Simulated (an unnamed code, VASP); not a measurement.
## Ti3SnO8: VASP beside the unnamed code

```
Sn Ti O
1.0
     3.28018   -3.27964    0.00000
     3.28018    3.27964    0.00000
     0.00000    0.00000    6.03914
Sn Ti O
1 3 8
Direct
  0.50000 0.50000 0.00000
  0.00000 0.00000 0.74501
  0.50000 0.50000 0.50000
  0.00000 0.00000 0.25499
  0.18797 0.18797 0.00000
  0.81203 0.81203 0.00000
  0.69980 0.30020 0.73833
  0.30020 0.69980 0.73833
  0.19462 0.19462 0.50000
  0.80538 0.80538 0.50000
  0.69980 0.30020 0.26167
  0.30020 0.69980 0.26167
```

Alike in both runs: task single point; functional PBE; k mesh 6 × 6 × 4; non-collinear spin, spin-orbit coupling.

|  | VASP | unnamed code |
| --- | --- | --- |
| version | VASP 6.6.1 | unnamed code |
| potentials or method | VASP PAW PBE potentials, release 64 (Sn_d, Ti_sv, O) | plane waves, PAW |
| plane-wave cutoff (eV) | 520 | 420 |
| occupations | gaussian, width 0.01 eV | fixed |
| valence electrons in the cell | 98 | 98 |

|  | VASP | unnamed code | unnamed code less VASP |
| --- | --- | --- | --- |
| pressure (GPa) | 6.7 | 6.0 | -0.70 |
| rms of the force components (eV/Å) | 0.082 | 0.074 | -0.0072 |

Time and hardware:

- unnamed code: 12 s of wall time on 1 NVIDIA H100 GPU, with 2 threads of an AMD EPYC 7R13 (Zen 3).

Each time is that of a single run on a host shared with other jobs, which can slow it. A run may also have computed things that aren't shown. The unnamed code was a development build. These times show the scale of the cost.
